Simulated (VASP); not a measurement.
InPd2:

```
CELL_PARAMETERS angstrom
0.00000 2.85904 2.85904
2.85904 0.00000 2.85904
2.85904 2.85904 0.00000
ATOMIC_POSITIONS crystal
In 0.00000 0.00000 0.00000
Pd 0.25000 0.25000 0.25000
Pd 0.75000 0.75000 0.75000
```

The cell was generated, and may not be a known phase.

```yaml
Program: VASP 6.6.1
Task: relaxation of cell and atoms
Functional: PBE
Potentials_or_basis: VASP PAW PBE potentials, release 64 (In_d, Pd)
Cutoff: 500 eV
k_mesh: 6 × 6 × 6
Occupations: gaussian, width 0.1 eV
Spin: no spin polarisation
```

At the start: pressure 47.2 GPa; volume 15.58 Å³/atom.

Q: Where does the relaxation end?

A: Over 5 steps the energy falls by 498.0 meV/atom and the volume is 19.93 Å³/atom (+27.9 %); space group Fm-3m (No. 225, to 0.1 Å) before and after.

The path:
```csv
step,energy change (eV),largest force (eV/Å),pressure (GPa),volume (Å³)
1,0.0000,0.0000,47.17,46.74
2,0.1612,0.0000,-14.20,85.14
3,-1.4876,0.0000,-1.82,60.89
4,-1.4933,0.0000,-0.64,60.16
5,-1.4941,0.0000,-0.03,59.78
```

Final structure:
```
In Pd
1.0
     0.00000    3.10341    3.10341
     3.10341    0.00000    3.10341
     3.10341    3.10341    0.00000
In Pd
1 2
Direct
  0.00000 0.00000 0.00000
  0.25000 0.25000 0.25000
  0.75000 0.75000 0.75000
```

Caveat: the volume moved by over 15 % at a fixed basis, so the end points are rough.

Time and hardware: the PBE cell relaxation behind this (3 atoms in its input) took 2.5 min of wall time on one MPI rank of Intel Xeon 8481C. The command was `mpirun -np 1 vasp_std > vasp.out`. The host was shared with other jobs, which can slow a run.
